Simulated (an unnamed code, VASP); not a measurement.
# WSe in VASP and in the unnamed code

```
CELL_PARAMETERS angstrom
0.00000 2.96730 2.96730
2.96730 0.00000 2.96730
2.96730 2.96730 0.00000
ATOMIC_POSITIONS crystal
W 0.00000 0.00000 0.00000
Se 0.25000 0.25000 0.25000
```

Alike in both runs: task single point; functional PBEsol; k mesh 14 × 14 × 14; occupations gaussian, width 0.1 eV; collinear spin.

|  | VASP | unnamed code |
| --- | --- | --- |
| version | VASP 6.6.1 | unnamed code |
| potentials or method | VASP PAW PBE potentials, release 64 (W_sv, Se) | scalar-relativistic, plane waves, PAW |
| plane-wave cutoff (eV) | 520 | 420 |
| valence electrons in the cell | 20 | 30 |

VASP gave:

```
gap on the k mesh at the Fermi level (eV)                     : none
pressure (GPa)                                                : -14.6
net moment per atom (μB)                                      : 0.70
size of the moment on the site where the two differ most (μB) : 1.11
```

**Question.** Which values does the unnamed code return?

**Answer.** gap on the k mesh at the Fermi level (eV): none; pressure (GPa): -14.8; net moment per atom (μB): 0.70; size of the moment on the site where the two differ most (μB): 0.93.

VASP's potentials were made for PBE, not for PBEsol. Site moments also hang on the region over which each program counts them. A gap of «none» marks a metal or a gap that the smearing closes. The functional is the same, so the differences come from potentials, cutoffs and numerics. VASP's potentials hold 20 valence electrons a cell and the unnamed code's 30, so a difference there can come from the potentials and not from the codes.

Spin-orbit coupling is off throughout.

Run times:

- unnamed code: 19 s of wall time on 1 thread of an Intel Xeon 6975P-C (Granite Rapids), started by `dft run input.yaml --threads 1 --pin off --max-ram 2560MiB --backend cpu --events-out ev --progress --plain --runs-dir out`.

Each run was timed once on a shared host, so it is rough. A time includes anything else that the run computed. The unnamed code was a development build. These times show the scale of the cost.
